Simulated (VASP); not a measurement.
O2: single point with LDA

System: O2, in a box.

```
CELL_PARAMETERS angstrom
9.00000 0.00000 0.00000
0.00000 9.20000 0.00000
0.00000 0.00000 10.20000
ATOMIC_POSITIONS crystal
O 0.50000 0.50000 0.44118
O 0.50000 0.50000 0.55882
```

* Program: VASP 6.6.1
* Task: single point
* Functional: LDA
* Potentials or basis: VASP PAW LDA potentials, release 64 (O)
* Cutoff: 600 eV
* k mesh: 1 × 1 × 1
* Occupations: fermi-dirac, width 0.01 eV
* Spin: collinear spin, ferromagnetic start
* Starting moments: [1.0, 1.0] μB

```yaml
Largest_force: 1.747 eV/Å
Net_moment: 2.00 μB per cell
Site_moments: O +0.80 μB
Valence_electrons_inside_the_program's_atomic_spheres: O 4.92
```

Forces on the atoms (eV/Å):
```
O    0.000  0.000 -1.747
O    0.000  0.000  1.747
```

Levels at points of the mesh, in eV from the Fermi level:
Spin up:
```
           k point  band 3  band 4  band 5  band 6  band 7  band 8  band 9  band 10  band 11  band 12
(0.00, 0.00, 0.00)   -7.21   -7.21   -7.20   -0.24   -0.24    6.21    7.42     7.69     7.87     7.94
```
Spin down:
| k point | band 3 | band 4 | band 5 | band 6 | band 7 | band 8 |
| --- | --- | --- | --- | --- | --- | --- |
| (0.00, 0.00, 0.00) | -6.10 | -5.57 | -5.57 | 1.72 | 1.72 | 6.26 |

Run time: 3.4 min on 1 thread of Intel Xeon 8481C, with other jobs on the host, peak memory 0.74 GiB.

Caveat: the standard files for N, O and F lose accuracy on very short bonds.
